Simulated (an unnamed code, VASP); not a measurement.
# Ag in VASP and in the unnamed code

The input POSCAR:

```
Ag
1.0
    0.0000000000      2.0427500000      2.0427500000
    2.0427500000      0.0000000000      2.0427500000
    2.0427500000      2.0427500000      0.0000000000
Ag
1
Direct
    0.0000000000      0.0000000000      0.0000000000
```

The input INCAR.step1:

```
PREC     = Accurate       # precision mode
ENCUT    = 600            # plane-wave cutoff, eV
EDIFF    = 1E-5           # SCF threshold, eV
ISMEAR   = -1             # smearing method
SIGMA    = 0.05           # smearing width, eV
LREAL    = F              # projectors in reciprocal space
LASPH    = T              # aspherical terms in the spheres
NELM     = 80             # most SCF steps
ALGO     = Normal         # electronic algorithm
LWAVE    = T              # write WAVECAR
LCHARG   = F              # write CHGCAR
GGA      = PE             # functional
NBANDS   = 12             # bands
```

INCAR.step2

```
PREC     = Accurate       # precision mode
ENCUT    = 600            # plane-wave cutoff, eV
EDIFF    = 1E-6           # SCF threshold, eV
ISMEAR   = -1             # smearing method
SIGMA    = 0.05           # smearing width, eV
LREAL    = F              # projectors in reciprocal space
LASPH    = T              # aspherical terms in the spheres
NELM     = 80             # most SCF steps
ALGO     = Normal         # electronic algorithm
ISIF     = 3              # what is computed and relaxed
LWAVE    = F              # write WAVECAR
LCHARG   = F              # write CHGCAR
GGA      = PE             # functional
LHFCALC  = T              # exact exchange
AEXX     = 1.0            # exact-exchange fraction
ALDAC    = 0.0          
AGGAC    = 0.0          
PRECFOCK = Normal       
IBRION   = 2              # ionic algorithm
NSW      = 60             # ionic steps
EDIFFG   = -0.01          # ionic threshold
ISTART   = 1
```

Contents of KPOINTS:

```
regular mesh
0
Gamma
  6 6 6
```

Contents of input.yaml:

```yaml
crystal:
  lattice:
    - [0.0, 2.04275, 2.04275]
    - [2.04275, 0.0, 2.04275]
    - [2.04275, 2.04275, 0.0]
  atoms:
    - { symbol: Ag, position: [0.0, 0.0, 0.0] }
hamiltonian:
  xc: hf
  pseudopotentials: { kind: paw }
kpoints:
  mp_grid: { grid: [6, 6, 6] }
scf:
  occupations: { method: fermi_dirac, width: 0.05 }
output:
  forces: true
  stress: true
  write_density: true
  write_potential: true
  elf: true
  volumetric_format: npy
relax:
  f_tol: 0.01
  max_steps: 40
  cell: { stress_tol: 0.05 }
```

Alike in both runs: task relaxation of cell and atoms; functional HF; k mesh 6 × 6 × 6; occupations fermi-dirac, width 0.05 eV; no spin polarisation.

|  | VASP | unnamed code |
| --- | --- | --- |
| version | VASP 6.6.1 | unnamed code |
| potentials or method | VASP PAW PBE potentials, release 64 (Ag) | unnamed-code PAW |
| plane-wave cutoff (eV) | 600 | 420 |
| valence electrons in the cell | 11 | 19 |

The unnamed code gave:

- gap on the k mesh at the Fermi level, each at its own relaxed structure (eV): none
- relaxed volume (Å³/atom): 22.65
- relaxed cell length with the largest relative difference (Å): 3.176

**Question.** Estimate VASP's values.

**Answer.** gap on the k mesh at the Fermi level, each at its own relaxed structure (eV): none; relaxed volume (Å³/atom): 22.28; relaxed cell length with the largest relative difference (Å): 3.158.

VASP's potentials were made for PBE, not for HF. A gap of «none» marks a metal or a gap that the smearing closes. VASP's potentials hold 11 valence electrons a cell and the unnamed code's 19, so a difference there can come from the potentials and not from the codes.

The k mesh is coarse, so the values compare programs but aren't converged. Noted on VASP's run: the volume moved by over 15 %. Noted on the unnamed code's run: the volume moved by over 15 %; the plane-wave basis is chosen anew once the cell has moved, so the energies of steps on either side of that aren't comparable.

Run times:

|  | VASP | unnamed code |
| --- | --- | --- |
| wall time | not given | 48 s |
| run on | 1 core | 2 threads |
| processor | AMD EPYC 7R43 (Zen 3) | Arm Neoverse V2 |
| launch command | `mpirun -np 1 vasp_std > vasp.out` | `dft run input.yaml --threads 2 --pin off --max-ram 5632MiB --backend cpu --events-out ev --progress --plain --runs-dir out` |

Each run was timed once on a shared host, so it is rough. The unnamed code's time covers its whole relaxation, of 9 steps. The unnamed code was a development build.
